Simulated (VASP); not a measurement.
# Zr3WS2 (an interface model) in VASP: single point with PBEsol+D3(BJ)

Aim: the single point of Zr3WS2 (an interface model) with PBEsol+D3(BJ).

Everything below comes from runs of VASP 6.6.1. Logs are shortened: lines on timing, memory, paths and dates and some standing lists are left out, and cuts for length are marked.

### 1 The cell of the first run

The cell holds layers of an interface, 6 atoms: a = 3.124 Å, b = 3.124 Å, c = 25.070 Å, α = 90.00°, β = 90.00°, γ = 120.00°.

### 2 Single point, PBEsol+D3(BJ)

INCAR reads:

```
SYSTEM = Zr3WS2
ALGO = Normal ; DIPOL = 0.5 0.5 0.496
EDIFF = 1E-6 ; ENCUT = 400
GGA = PS ; GGA_COMPAT = .False.
IDIPOL = 3 ; ISIF = 2
ISMEAR = 1 ; IVDW = 12
LASPH = .True. ; LCHARG = .False.
LDIPOL = .True. ; LREAL = .False.
LWAVE = .False. ; NBANDS = 40
NELM = 120 ; NELMDL = -8
PREC = Accurate ; SIGMA = 0.1
```

KPOINTS reads:

```
k-points
0
Gamma
  12 12 1
  0 0 0
```

POSCAR reads:

```
Zr3WS2
1.0
    3.1238467834      0.0000000000      0.0000000000
   -1.5619233917      2.7053306720      0.0000000000
    0.0000000000      0.0000000000     25.0698154913
Zr S W
3 2 1
Direct
    0.3333333333      0.6666666667      0.2792202441
    0.6666666667      0.3333333333      0.3755672195
    0.3333333333      0.6666666667      0.4778845312
    0.6666666667      0.3333333333      0.5495858678
    0.6666666667      0.3333333333      0.6782877434
    0.3333333333      0.6666666667      0.6162503234
```

Potentials or basis: VASP PAW PBE potentials, release 64 (Zr_sv, S, W_sv).

The run is started by

```
> cat potpaw_PBE.64/Zr_sv/POTCAR potpaw_PBE.64/S/POTCAR potpaw_PBE.64/W_sv/POTCAR > POTCAR
> mpirun -np 1 vasp_std > vasp.out
```

OUTCAR:

```text
SYSTEM = Zr3WS2
   EDIFF = 1E-6
   ENCUT = 400
   GGA = PS
   ISIF = 2
   ISMEAR = 1
   IVDW = 12
   LASPH = .True.
   LREAL = .False.
   NELM = 120
   NELMDL = -8
   PREC = Accurate
 IVDW          = 12

 ion  position               nearest neighbor table
   1  0.333  0.667  0.279-   2 3.01   2 3.01   2 3.01
   2  0.667  0.333  0.376-   1 3.01   1 3.01   1 3.01   3 3.14   3 3.14   3 3.14
   3  0.333  0.667  0.478-   4 2.55   4 2.55   4 2.55   2 3.14   2 3.14   2 3.14   6 3.47
   4  0.667  0.333  0.550-   6 2.46   6 2.46   6 2.46   3 2.55   3 2.55   3 2.55
   5  0.667  0.333  0.678-   6 2.38   6 2.38   6 2.38
   6  0.333  0.667  0.616-   5 2.38   5 2.38   5 2.38   4 2.46   4 2.46   4 2.46   3 3.47

  LATTYP: Found a hexagonal cell.
 ALAT       =     3.1238467834
 C/A-ratio  =     8.0253025291

  Lattice vectors:

 A1 = (   3.1238467834,   0.0000000000,   0.0000000000)
 A2 = (  -1.5619233917,   2.7053306720,   0.0000000000)
 A3 = (   0.0000000000,   0.0000000000,  25.0698154913)

Analysis of symmetry for initial positions (statically):
=====================================================================
 Subroutine PRICEL returns:
 Original cell was already a primitive cell.

 Routine SETGRP: Setting up the symmetry group for a
 hexagonal supercell.

 Subroutine GETGRP returns: Found  6 space group operations
 (whereof  6 operations were pure point group operations)
 out of a pool of 24 trial point group operations.

The static configuration has the point symmetry C_3v.

Analysis of symmetry for dynamics (positions and initial velocities):
=====================================================================
 Subroutine PRICEL returns:
 Original cell was already a primitive cell.

 Routine SETGRP: Setting up the symmetry group for a
 hexagonal supercell.

 Subroutine GETGRP returns: Found  6 space group operations
 (whereof  6 operations were pure point group operations)
 out of a pool of 24 trial point group operations.

The dynamic configuration has the point symmetry C_3v.

 Subroutine INISYM returns: Found  6 space group operations
 (whereof  6 operations are pure point group operations),
 and found     1 'primitive' translations

----------------------------------------------------------------------------------------

                                     Primitive cell

  volume of cell :     211.8660

  direct lattice vectors                    reciprocal lattice vectors
     3.123846783  0.000000000  0.000000000     0.320118133  0.184820290  0.000000000
    -1.561923392  2.705330672  0.000000000     0.000000000  0.369640580  0.000000000
     0.000000000  0.000000000 25.069815491     0.000000000  0.000000000  0.039888606

  length of vectors
     3.123846783  3.123846783 25.069815491     0.369640580  0.369640580  0.039888606

  position of ions in fractional coordinates (direct lattice)
     0.333333333  0.666666667  0.279220244
     0.666666667  0.333333333  0.375567219
     0.333333333  0.666666667  0.477884531
     0.666666667  0.333333333  0.549585868
     0.666666667  0.333333333  0.678287743
     0.333333333  0.666666667  0.616250323

  ion indices of the primitive-cell ions
   primitive index   ion index
                 1           1
                 2           2
                 3           3
                 4           4
                 5           5
                 6           6

----------------------------------------------------------------------------------------

 KPOINTS: k-points

Automatic generation of k-mesh.
 Grid dimensions read from file:
 generate k-points for:   12   12    1

 Generating k-lattice:

  Cartesian coordinates                     Fractional coordinates (reciprocal lattice)
     0.026676511  0.015401691  0.000000000     0.083333333 -0.000000000  0.000000000
     0.000000000  0.030803382  0.000000000     0.000000000  0.083333333  0.000000000
     0.000000000  0.000000000  0.039888606     0.000000000  0.000000000  1.000000000

  Length of vectors
     0.030803382  0.030803382  0.039888606

  Shift w.r.t. Gamma in fractional coordinates (k-lattice)
     0.000000000  0.000000000  0.000000000

 Subroutine IBZKPT returns following result:
 ===========================================

 Found     19 irreducible k-points:

 Following reciprocal coordinates:
            Coordinates               Weight
  0.000000  0.000000  0.000000      1.000000
  0.083333 -0.000000  0.000000      6.000000
  0.166667 -0.000000  0.000000      6.000000
  0.250000 -0.000000  0.000000      6.000000
  0.333333 -0.000000  0.000000      6.000000
  0.416667 -0.000000  0.000000      6.000000
[... 11 lines left out ...]
  0.333333  0.250000  0.000000     12.000000
  0.333333  0.333333  0.000000      2.000000
   k-points           NKPTS =     19   k-points in BZ     NKDIM =     19   number of bands    NBANDS=     40
   number of dos      NEDOS =    301   number of ions     NIONS =      6
   total plane-waves  NPLWV =  67200
   dimension x,y,z NGX =    20 NGY =   20 NGZ =  168
   dimension x,y,z NGXF=    40 NGYF=   40 NGZF=  336
   ions per type =               3   2   1
   NGX,Y,Z   is equivalent  to a cutoff of  10.64, 10.64, 11.14 a.u.
   NGXF,Y,Z  is equivalent  to a cutoff of  21.29, 21.29, 22.28 a.u.
 SYSTEM =  Zr3WS2
   PREC   = accura    normal or accurate (medium, high low for compatibility)
   ISTART =      0    job   : 0-new  1-cont  2-samecut
   ICHARG =      2    charge: 1-file 2-atom 10-const
   ISPIN  =      1    spin polarized calculation?
   LNONCOLLINEAR =      F non collinear calculations
   LSORBIT =      F    spin-orbit coupling
   LASPH  =      T    aspherical Exc in radial PAW
   ENCUT  =  400.0 eV  29.40 Ry    5.42 a.u.   5.09  5.09 40.88*2*pi/ulx,y,z
   NELM   =    120;   NELMIN=  2; NELMDL= -8     # of ELM steps
   EDIFF  = 0.1E-05   stopping-criterion for ELM
   LREAL  =      F    real-space projection
   EDIFFG = 0.1E-04   stopping-criterion for IOM
   NSW    =      0    number of steps for IOM
   IBRION =     -1    ionic relax: 0-MD 1-quasi-New 2-CG
   NFREE  =      0    steps in history (QN), initial steepest desc. (CG)
   ISIF   =      2    stress and relaxation
   ISYM   =      2    0-nonsym 1-usesym 2-fastsym
   POTIM  = 0.5000    time-step for ionic-motion
   TEBEG  =    0.0;   TEEND  =   0.0 temperature during run
   PSTRESS=    0.0 pullay stress
   NELECT =      62.0000    total number of electrons
   NUPDOWN=      -1.0000    fix difference up-down
   EMIN   =  10.00;   EMAX   =-10.00  energy-range for DOS
   EFERMI =   0.00;   METHOD = LEGACY
   ISMEAR =     1;   SIGMA  =   0.10  broadening in eV -4-tet -1-fermi 0-gaus
   EFERMI_NEDOS =   21; number of points for ismear=-14 and -15
   IALGO  =     38    algorithm
   IMIX   =      4    mixing-type and parameters
     AMIX     =   0.40;   BMIX     =  1.00
     AMIX_MAG =   1.60;   BMIX_MAG =  1.00
  volume/ion in A,a.u.               =      35.31       238.29
  Fermi-wavevector in a.u.,A,eV,Ry     =   1.086888  2.053921 16.072924  1.181327
  Thomas-Fermi vector in A             =   2.223035
   LORBIT       =      0    0 simple, 1 ext, 2 COOP (PROOUT), +10 PAW based schemes
   GGA     = PS    functional components
   LHFCALC =     F    Hartree Fock is set to
   AEXX    =    0.0000 exact exchange contribution
   IVDW    =    12    specifies the selected vdW correction
   LEPSILON=     F    determine dielectric tensor
   LRPA    =     F    only Hartree local field effects (RPA)
 non-spin polarized calculation
 Methfessel and Paxton  Order N= 1 SIGMA  =   0.10
  energy-cutoff  :      400.00
  volume of cell :      211.87
 maximum number of plane-waves:      3875
   NGX = 11   NGY = 11   NGZ = 81

 dipolmoment           0.000000      0.000000      1.140034 electrons x Angstroem

 number of electron      62.0000002 magnetization

 dipolmoment           0.000000      0.000000     -0.008199 electrons x Angstroem

 Free energy of the ion-electron system (eV)
  ---------------------------------------------------
  ext. energy  EPLUGINS =         0.00000000
  ---------------------------------------------------
  free energy    TOTEN  =       -51.63557722 eV

  energy without entropy =      -51.63707449  energy(sigma->0) =      -51.63607631

 E-fermi :   3.0887     XC(G=0):  -6.6549

 val. band max:        3.0589433485   @ k =   0.1667  -0.0000   0.0000
 cond. band min:       3.0936476994   @ k =   0.3333   0.3333   0.0000
 fundamental gap:      0.0347043508
 Fermi energy:         3.0886908503

 k-point     1 :       0.0000    0.0000    0.0000
  band No.  band energies     occupation
      1     -72.0670      2.00000
      2     -45.5828      2.00000
      3     -45.4006      2.00000
      4     -45.0607      2.00000
      5     -36.4413      2.00000
      6     -36.1217      2.00000
[... 32 lines left out ...]
     39       4.6208     -0.00000
     40       5.0439     -0.00000

 k-point     2 :       0.0833   -0.0000    0.0000
  band No.  band energies     occupation
      1     -72.0655      2.00000
      2     -45.5737      2.00000
      3     -45.3913      2.00000
      4     -45.0530      2.00000
      5     -36.4362      2.00000
      6     -36.1497      2.00000
[... 32 lines left out ...]
     39       4.6705     -0.00000
     40       4.9392     -0.00000

 k-point     3 :       0.1667   -0.0000    0.0000
  band No.  band energies     occupation
      1     -72.0614      2.00000
      2     -45.5488      2.00000
      3     -45.3658      2.00000
      4     -45.0320      2.00000
      5     -36.4224      2.00000
      6     -36.2255      2.00000
[... 638 lines left out ...]
  band No.  band energies     occupation
      1     -72.0429      2.00000
      2     -45.4325      2.00000
      3     -45.2462      2.00000
      4     -44.9345      2.00000
      5     -36.4568      2.00000
      6     -36.3584      2.00000
[... 32 lines left out ...]
     39       6.5255      0.00000
     40       6.8112      0.00000

 k-point    19 :       0.3333    0.3333    0.0000
  band No.  band energies     occupation
      1     -72.0422      2.00000
      2     -45.4279      2.00000
      3     -45.2414      2.00000
      4     -44.9305      2.00000
      5     -36.4233      2.00000
      6     -36.3864      2.00000
[... 32 lines left out ...]
     39       6.9145      0.00000
     40       7.0014      0.00000

------------------------ aborting loop because EDIFF is reached ----------------------------------------

 vacuum level on the upper side and lower side of the slab       (xc-potential included)        -0.250        -0.107

 Edisp (eV)   -2.67757

 E8    (eV) :    -1.9072

  FORCE on cell =-STRESS in cart. coord.  units (eV):
  Direction    XX          YY          ZZ          XY          YZ          ZX
  --------------------------------------------------------------------------------------
  -------------------------------------------------------------------------------------
  Total       1.63551     1.63551     0.05420    -0.00000     0.00000     0.00000
  in kB      12.36812    12.36812     0.40984    -0.00000     0.00000     0.00000
  external pressure =        8.38 kB  Pullay stress =        0.00 kB

 VOLUME and BASIS-vectors are now :
 -----------------------------------------------------------------------------
  energy-cutoff  :      400.00
  volume of cell :      211.87
      direct lattice vectors                 reciprocal lattice vectors
     3.123846783  0.000000000  0.000000000     0.320118133  0.184820290  0.000000000
    -1.561923392  2.705330672  0.000000000     0.000000000  0.369640580  0.000000000
     0.000000000  0.000000000 25.069815491     0.000000000  0.000000000  0.039888606

 POSITION                                       TOTAL-FORCE (eV/Angst)
 -----------------------------------------------------------------------------------
     -0.00000      1.80355      7.00000         0.000000     -0.000000     -0.006912
      1.56192      0.90178      9.41540         0.000000      0.000000     -0.005828
     -0.00000      1.80355     11.98048        -0.000000     -0.000000     -0.030945
      1.56192      0.90178     13.77802         0.000000     -0.000000     -0.002520
      1.56192      0.90178     17.00455        -0.000000     -0.000000      0.020577
     -0.00000      1.80355     15.44928        -0.000000      0.000000      0.025627
 -----------------------------------------------------------------------------------
    total drift:                                0.000001     -0.000001      0.000701

  FREE ENERGIE OF THE ION-ELECTRON SYSTEM (eV)
  ---------------------------------------------------
  free  energy   TOTEN  =       -54.3131462304 eV

  energy  without entropy=      -54.3146435006  energy(sigma->0) =      -54.31364532

 vacuum level on the upper side and lower side of the slab         7.261         7.396
```

Run time: 4.5 min. Hardware: 1 thread of Intel Xeon 8481C, shared host; peak memory 0.31 GiB.

What came out:

```yaml
Free_energy: -54.3131 eV
Largest_force: 0.031 eV/Å
Band_gap_on_the_k_mesh: zero (bands 31 and 32 overlap by 0.91 eV)
Dispersion_energy_per_atom: -0.446 eV
```

Forces on the atoms (eV/Å):
```
Zr   0.000  0.000 -0.007
Zr   0.000  0.000 -0.006
Zr   0.000  0.000 -0.031
S    0.000  0.000 -0.003
S    0.000  0.000  0.021
W    0.000  0.000  0.026
```

Levels at points of the mesh, in eV from the Fermi level:
| k point | band 28 | band 29 | band 30 | band 31 | band 32 | band 33 | band 34 | band 35 |
| --- | --- | --- | --- | --- | --- | --- | --- | --- |
| (0.00, 0.00, 0.00) | -1.21 | -0.34 | -0.34 | -0.13 | 0.55 | 0.90 | 0.90 | 1.22 |
| (0.50, 0.00, 0.00) | -2.20 | -1.76 | -0.69 | 0.46 | 1.04 | 1.28 | 1.63 | 1.65 |

Caveat: the PAW data sets were made with another functional, which shifts forces and pressure a little; spin-orbit coupling is left out, which moves the levels of the heavy elements.

The gap in the log of VASP goes by the Fermi energy; the results here count the filled bands.